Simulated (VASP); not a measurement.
Write the native input for VASP 6.6.1 that does the following.

```
Task                   : single point
Functional             : LDA
Potentials or basis    : VASP PAW LDA potentials, release 64 (Zr_sv, B)
Cutoff                 : 500 eV
k mesh                 : 18 × 18 × 18
Occupations            : gaussian, width 0.15 eV
Spin                   : no spin polarisation
Dipole correction      : no
Further INCAR settings : ALGO = Normal; EDIFF = 1e-06; NBANDS = 14
```

The structure of ZrB lies in POSCAR:

```
ZrB
1.0
    0.0000000000      2.4594216996      2.0501739288
    2.4594216996      0.0000000000      2.0501739288
    2.4594216996      2.4594216996      0.0000000000
Zr B
1 1
Direct
    0.0000000000      0.0000000000      0.0000000000
    0.5000000000      0.5000000000      0.5000000000
```

The input as run:

INCAR

```
PREC     = Accurate       # precision mode
ENCUT    = 500            # plane-wave cutoff, eV
EDIFF    = 1E-6           # SCF threshold, eV
ISMEAR   = 0              # smearing method
SIGMA    = 0.15           # smearing width, eV
LREAL    = F              # projectors in reciprocal space
LASPH    = T              # aspherical terms in the spheres
NELM     = 120            # most SCF steps
ALGO     = Normal         # electronic algorithm
ISIF     = 2              # what is computed and relaxed
LWAVE    = F              # write WAVECAR
LCHARG   = T              # write CHGCAR
LELF     = T              # ELF
LVHAR    = T            
NBANDS   = 14             # bands
GGA_COMPAT= F
```

KPOINTS

```
Automatic mesh
0
Gamma
  18 18 18
```

Potentials or basis: VASP PAW LDA potentials, release 64 (Zr_sv, B).

The run is started by

```sh
$ cat potpaw_LDA.64/Zr_sv/POTCAR potpaw_LDA.64/B/POTCAR > POTCAR
$ mpirun -np 1 vasp_std > vasp.out
```

It gave:

```
Pressure               : 33.8 GPa
Band gap on the k mesh : zero (an odd number of electrons rules out a gap without spin polarisation)
```

Caveat: the stress differs along the axes, from 9 to 83 GPa; an odd number of electrons without spin polarisation forces a metal; a magnetic or distorted state may lie lower.

Wall time 2.8 min on 1 thread of Intel Xeon 8481C (shared host), peak memory 0.27 GiB.
